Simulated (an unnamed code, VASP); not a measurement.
One calculation of SnO, two programs

```
CELL_PARAMETERS angstrom
3.81370 0.00000 0.00000
0.00000 3.81370 0.00000
0.00000 0.00000 4.88691
ATOMIC_POSITIONS crystal
Sn 0.50000 0.00000 0.76463
Sn 0.00000 0.50000 0.23537
O 0.00000 0.00000 0.00000
O 0.50000 0.50000 0.00000
```

Alike in both runs: task single point; functional r2SCAN-based global hybrid with a share of 0.35 of exact exchange; k mesh 4 × 4 × 3; occupations fermi-dirac, width 0.05 eV; no spin polarisation.

|  | VASP | unnamed code |
| --- | --- | --- |
| version | VASP 6.6.1 | unnamed code |
| potentials or method | VASP PAW PBE potentials, release 64 (Sn_d, O_h) | unnamed-code PAW |
| plane-wave cutoff (eV) | 1100 | 500 |
| valence electrons in the cell | 40 | 40 |

The unnamed code gave:

- gap on the k mesh at the Fermi level (eV): 1.71
- least direct gap on the mesh (eV): 4.21
- rms of the force components (eV/Å): 0.294

Question: What did VASP give for the same quantities?

Answer: gap on the k mesh at the Fermi level (eV): 1.78; least direct gap on the mesh (eV): 4.22; rms of the force components (eV/Å): 0.234.

VASP's potentials were made for PBE, not for r2SCAN-based global hybrid. Atom by atom the forces differ by 0.060 eV/Å (rms over components).

The k mesh is coarse, so the values compare programs but aren't converged. Noted on the unnamed code's run: odd divisions of the mesh miss points on the zone boundary, where band edges often lie, so the gap on the mesh can be too wide.

Run times:

- unnamed code: 26 s of wall time on 2 threads of an Arm Neoverse V2, started by `dft run input.yaml --threads 2 --pin off --max-ram 5632MiB --backend cpu --events-out ev --progress --plain --runs-dir out`.

Each run was timed once on a shared host, so it is rough. A time includes anything else that the run computed. The unnamed code was a development build. These times show the scale of the cost.
